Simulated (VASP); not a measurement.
# Cd3Pd: single point with LDA

The system is Cd3Pd.

```
CELL_PARAMETERS angstrom
4.28275 0.02022 0.02601
0.02022 4.18002 0.01344
0.02601 0.01344 4.20101
ATOMIC_POSITIONS crystal
Cd 0.97886 0.53389 0.51077
Cd 0.49688 0.01853 0.53529
Cd 0.48811 0.50657 0.96629
Pd 0.95950 0.02006 0.99186
```

* Program: VASP 6.6.1
* Task: single point
* Functional: LDA
* Potentials or basis: VASP PAW LDA potentials, release 64 (Cd, Pd)
* Cutoff: 520 eV
* k mesh: 4 × 4 × 4
* Occupations: methfessel-paxton, width 0.1 eV
* Spin: no spin polarisation

| Quantity | Value |
| --- | --- |
| Pressure | -4.8 GPa |
| Largest force | 1.203 eV/Å |
| Band gap on the k mesh | zero (bands 23 and 24 overlap by 4.79 eV) |

Forces on the atoms (eV/Å):
```
Cd   0.373 -0.191 -0.536
Cd  -0.408 -0.010 -0.991
Cd  -0.326  0.210  1.139
Pd   0.361 -0.010  0.389
```

Stress tensor (GPa, compression positive):
```
-5.33 -0.54  0.43
-0.54 -4.43  0.29
 0.43  0.29 -4.56
```

Levels at points of the mesh, in eV from the Fermi level:
```
           k point  band 19  band 20  band 21  band 22  band 23  band 24  band 25  band 26  band 27  band 28
(0.00, 0.00, 0.00)    -2.32    -2.30    -2.28    -0.45    -0.12    -0.09     3.18     3.49     4.07     7.72
(0.50, 0.00, 0.00)    -2.99    -2.96    -2.35    -2.30     3.10     3.21     3.29     3.73     3.80     4.98
(0.00, 0.50, 0.00)    -3.05    -3.01    -2.34    -2.29     2.93     3.29     3.46     3.51     3.69     4.73
(0.50, 0.50, 0.00)    -3.67    -2.89    -2.79    -2.40    -1.41    -1.23     4.94     5.59     5.99     6.58
(0.00, 0.00, 0.50)    -3.06    -2.99    -2.33    -2.29     2.67     3.07     3.20     3.84     4.22     4.75
(0.50, 0.00, 0.50)    -3.58    -2.89    -2.85    -2.41    -1.43    -1.20     5.26     6.06     6.28     6.40
(0.00, 0.50, 0.50)    -3.42    -2.88    -2.85    -2.36    -1.31    -1.15     5.09     5.63     5.66     5.91
(0.50, 0.50, 0.50)    -2.55    -2.25    -2.25    -1.83    -1.72    -1.69     0.68     0.81     0.88     1.72
```

It took 24 s on 1 thread of Intel(R) Xeon(R) 6975P-C (Granite Rapids), with other jobs on the host, peak memory 0.19 GiB.

Caveat: the k points lie up to 0.38 Å⁻¹ apart, too coarse for converged energies and pressures of a metal; forces of over 1 eV/Å act on the atoms, so gaps and moduli don't describe the material at rest.
